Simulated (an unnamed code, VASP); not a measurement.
**MgSe in VASP and in the unnamed code**

Contents of INCAR:

```
SYSTEM = MgSe
ALGO = Normal ; EDIFF = 1E-6
ENCUT = 600 ; GGA = RP
GGA_COMPAT = .False. ; ISIF = 2
ISMEAR = 0 ; LASPH = .True.
LCHARG = .True. ; LELF = .True.
LREAL = .False. ; LVHAR = .True.
LWAVE = .False. ; NBANDS = 11
NELM = 120 ; PREC = Accurate
SIGMA = 0.1
```

The input KPOINTS:

```
k-points
0
Gamma
  8 8 8
  0 0 0
```

Contents of POSCAR:

```
MgSe
1.0
    0.0000000000      2.9689276942      2.9689276942
    2.9689276942      0.0000000000      2.9689276942
    2.9689276942      2.9689276942      0.0000000000
Se Mg
1 1
Direct
    0.7500000000      0.7500000000      0.7500000000
    0.0000000000      0.0000000000      0.0000000000
```

input.yaml

```yaml
crystal:
  lattice:
    - [0.0, 2.9689276942, 2.9689276942]
    - [2.9689276942, 0.0, 2.9689276942]
    - [2.9689276942, 2.9689276942, 0.0]
  atoms:
    - { symbol: Se, position: [0.75, 0.75, 0.75] }
    - { symbol: Mg, position: [0.0, 0.0, 0.0] }
hamiltonian:
  xc: rpbe
  pseudopotentials: { kind: paw }
kpoints:
  mp_grid: { grid: [8, 8, 8] }
scf:
  occupations: { method: gaussian, width: 0.1 }
output:
  forces: true
  stress: true
  eigenvalues: true
  write_density: true
  write_potential: true
  elf: true
  volumetric_format: npy
```

Alike in both runs: task single point; functional RPBE; k mesh 8 × 8 × 8; occupations gaussian, width 0.1 eV; no spin polarisation.

```csv
,VASP,unnamed code
version,VASP 6.6.1,unnamed code
potentials or method,"VASP PAW PBE potentials, release 64 (Se, Mg)",unnamed-code PAW
plane-wave cutoff (eV),600,420
valence electrons in the cell,8,26
```

```csv
,VASP,unnamed code,unnamed code less VASP
gap on the k mesh at the Fermi level (eV),2.86,2.87,+0.014
least direct gap on the mesh (eV),2.86,2.87,+0.014
pressure (GPa),2.8,2.9,+0.10
```

VASP's potentials were made for PBE, not for RPBE. The functional is the same, so the differences come from potentials, cutoffs and numerics. VASP's potentials hold 8 valence electrons a cell and the unnamed code's 26, so a difference there can come from the potentials and not from the codes.

Run times:

- unnamed code: 3.6 s of wall time on 1 thread of an Intel Xeon at 2.3 GHz, started by `dft run input.yaml --threads 1 --pin off --max-ram 3584MiB --backend cpu --events-out ev --progress --plain --runs-dir out`.

Each time is that of a single run on a host shared with other jobs, which can slow it. A run may also have computed things that aren't shown. The unnamed code was a development build.
